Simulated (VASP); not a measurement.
The system is TlCl.

```
CELL_PARAMETERS angstrom
3.79363 0.00000 0.00000
0.00000 3.79363 0.00000
0.00000 0.00000 3.79363
ATOMIC_POSITIONS crystal
Tl 0.00000 0.00000 0.00000
Cl 0.50000 0.50000 0.50000
```

Base run:

```yaml
Program: VASP 6.6.1
Functional: r2SCAN
Potentials_or_basis: VASP PAW PBE potentials, release 64 (Tl_d, Cl)
Cutoff: 550 eV
k_mesh: 4 × 4 × 4
Occupations: gaussian, width 0.01 eV
Spin: no spin polarisation
```

Its results: band gap on the k mesh 2.42 eV, direct; pressure 1.1 GPa.

Question: After a change of settings the same cell gave: band gap on the k mesh 2.74 eV, direct; pressure 1.9 GPa. Which change was it?
A. functional from r2SCAN to PBE; cutoff from 550 eV to 500 eV
B. functional from r2SCAN to HSE06; cutoff from 550 eV to 400 eV
C. functional from r2SCAN to PBE; cutoff from 550 eV to 500 eV; k mesh from 4 × 4 × 4 to 6 × 6 × 6
D. functional from r2SCAN to PBE; cutoff from 550 eV to 500 eV; k mesh from 4 × 4 × 4 to 8 × 8 × 8

Answer: B.

HSE06 gives the wider gap, since exact exchange removes part of the self-interaction.

Caveats: the PAW data sets were made with another functional, which shifts forces and pressure a little; spin-orbit coupling is left out, which moves the levels of the heavy elements.

Timing: 7 timed runs behind this (inputs of 2 atoms) took 3.1 s to 2.6 min of wall time each (median 5.6 s), on one MPI rank of Intel Xeon 6975P-C (Granite Rapids). For example: PBE single point (3 runs), 3.6 to 8.6 s each; r2SCAN single point, 19 s; HSE06 single point, 2.6 min. Launch command: `mpirun -np 1 vasp_std > vasp.out`. This isn't a like-for-like benchmark. The hosts were shared with other jobs.
